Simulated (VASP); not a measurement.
Input of a VASP 6.6.1 run:

The input POSCAR:

```
AlAu5
1.0
    5.3978931449      0.0000000000      0.0000000000
   -2.6989465725      4.6747125904      0.0000000000
    0.0000000000      0.0000000000      4.7616781588
Al Au
1 5
Direct
    0.0000000000      0.0000000000      0.0000000000
    0.3333333333      0.6666666667      0.0000000000
    0.6666666667      0.3333333333      0.0000000000
    0.5000000000      0.0000000000      0.5000000000
    0.5000000000      0.5000000000      0.5000000000
    0.0000000000      0.5000000000      0.5000000000
```

File INCAR.step1:

```
SYSTEM = AlAu5
  PREC = Accurate
  ENCUT = 550
  ISMEAR = -1
  SIGMA = 0.0101
  LREAL = .FALSE.
  LASPH = .TRUE.
  NELM = 120
  NBANDS = 38
  GGA = PE
  ALGO = Normal
  EDIFF = 1E-5
  LWAVE = .TRUE.
  LCHARG = .FALSE.
  GGA_COMPAT = .FALSE.
```

INCAR.step2

```
SYSTEM = AlAu5
  PREC = Accurate
  ENCUT = 550
  EDIFF = 1E-6
  ISMEAR = -1
  SIGMA = 0.0101
  LREAL = .FALSE.
  LASPH = .TRUE.
  NELM = 120
  ALGO = Normal
  ISIF = 2
  LWAVE = .FALSE.
  LCHARG = .TRUE.
  METAGGA = R2SCAN
  LMIXTAU = .TRUE.
  LELF = .TRUE.
  LVHAR = .TRUE.
  NBANDS = 38
  ISTART = 1
  GGA_COMPAT = .FALSE.
```

File KPOINTS:

```
regular mesh
0
G
  7 7 8
  0 0 0
```

Potentials or basis: VASP PAW PBE potentials, release 64 (Al, Au).

Command:

```console
$ cat potpaw_PBE.64/Al/POTCAR potpaw_PBE.64/Au/POTCAR > POTCAR
$ cp INCAR.step1 INCAR
$ mpirun -np 1 vasp_std > vasp.out
$ cp INCAR.step2 INCAR
$ mpirun -np 1 vasp_std > vasp.out
```

Task: Predict the pressure.

Result: 0.2 GPa.

Task: Estimate the band gap on the k mesh.

Result: Zero (bands 29 and 30 overlap by 2.66 eV).

Caveat: the PAW data sets were made with another functional, which shifts forces and pressure a little; spin-orbit coupling is left out, which moves the levels of the heavy elements.

The r2SCAN single point behind this (6 atoms in its input) took 11 min of wall time on one MPI rank of virtual AMD Turin. The host was shared, so the time is rough.
